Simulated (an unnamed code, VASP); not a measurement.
## One calculation of TiO2, two programs

```
Ti O
1.0
     5.35997    0.00000    0.02276
     0.00000    5.37256    0.00000
    -2.65749    0.00000    4.80107
Ti O
4 8
Direct
  0.50000 0.37300 0.25000
  0.50000 0.62700 0.75000
  0.00000 0.87300 0.25000
  0.00000 0.12700 0.75000
  0.20796 0.87664 0.66475
  0.79204 0.12336 0.33525
  0.79204 0.87664 0.83525
  0.20796 0.12336 0.16475
  0.70796 0.37664 0.66475
  0.29204 0.62336 0.33525
  0.29204 0.37664 0.83525
  0.70796 0.62336 0.16475
```

Change from the starting cell: strain along c alone, the other axes held, atoms relaxed: -1.0 %.

Alike in both runs: functional PBE; k mesh 6 × 6 × 6; occupations gaussian, width 0.02 eV; no spin polarisation.

The unnamed code relaxed the structure, and its values are those at the end. VASP's run is a single point on that final structure, the one shown.

|  | VASP | unnamed code |
| --- | --- | --- |
| version | VASP 6.6.1 | unnamed code |
| potentials or method | VASP PAW PBE potentials, release 64 (Ti_sv, O) | scalar-relativistic, plane waves, PAW |
| plane-wave cutoff (eV) | 600 | 420 |
| valence electrons in the cell | 96 | 96 |

|  | VASP | unnamed code | unnamed code less VASP |
| --- | --- | --- | --- |
| gap on the k mesh at the Fermi level (eV) | 2.09 | 2.11 | +0.023 |
| least direct gap on the mesh (eV) | 2.14 | 2.16 | +0.022 |
| pressure (GPa) | 2.2 | 1.7 | -0.48 |
| rms of the force components (eV/Å) | 0.008 | 0.000 | -0.0080 |

The unnamed code's warnings: stress scf threshold loose.

How long it took:

- unnamed code: 178 s of wall time on 1 thread of an AMD EPYC 7R43 (Zen 3), started by `dft run input.yaml --threads 1 --pin off --max-ram 2560MiB --backend cpu --events-out ev --progress --plain --runs-dir out`.

Each time is that of a single run on a shared host, so it is rough. The unnamed code's time covers its whole relaxation, of 5 steps. The unnamed code was a development build. These times show the scale of the cost.
